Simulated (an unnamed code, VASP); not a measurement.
Two plane-wave programs on Ru

```
CELL_PARAMETERS angstrom
0.00000 1.91500 1.91500
1.91500 0.00000 1.91500
1.91500 1.91500 0.00000
ATOMIC_POSITIONS crystal
Ru 0.00000 0.00000 0.00000
```

Alike in both runs: task single point; functional r2SCAN; k mesh 24 × 24 × 24; occupations gaussian, width 0.15 eV; no spin polarisation.

|  | VASP | unnamed code |
| --- | --- | --- |
| version | VASP 6.6.1 | unnamed code |
| potentials or method | VASP PAW PBE potentials, release 64 (Ru_sv) | scalar-relativistic, plane waves, PAW |
| plane-wave cutoff (eV) | 620 | 500 |
| valence electrons in the cell | 16 | 16 |

|  | VASP | unnamed code | unnamed code less VASP |
| --- | --- | --- | --- |
| gap on the k mesh at the Fermi level (eV) | none | none | - |
| pressure (GPa) | -10.7 | -10.7 | -0.09 |

VASP's potentials were made for PBE, not for r2SCAN. A gap of «none» marks a metal or a gap that the smearing closes.

How long it took:

- unnamed code: 8.3 s of wall time on 1 thread (processor not recorded), started by `dft run input.yaml --threads 1 --pin off --max-ram 1228MiB --backend cpu --events-out ev --progress --plain --runs-dir out`.

Each run was timed once on a host shared with other jobs, which can slow it. A run may also have computed things that aren't shown. The unnamed code was a development build.
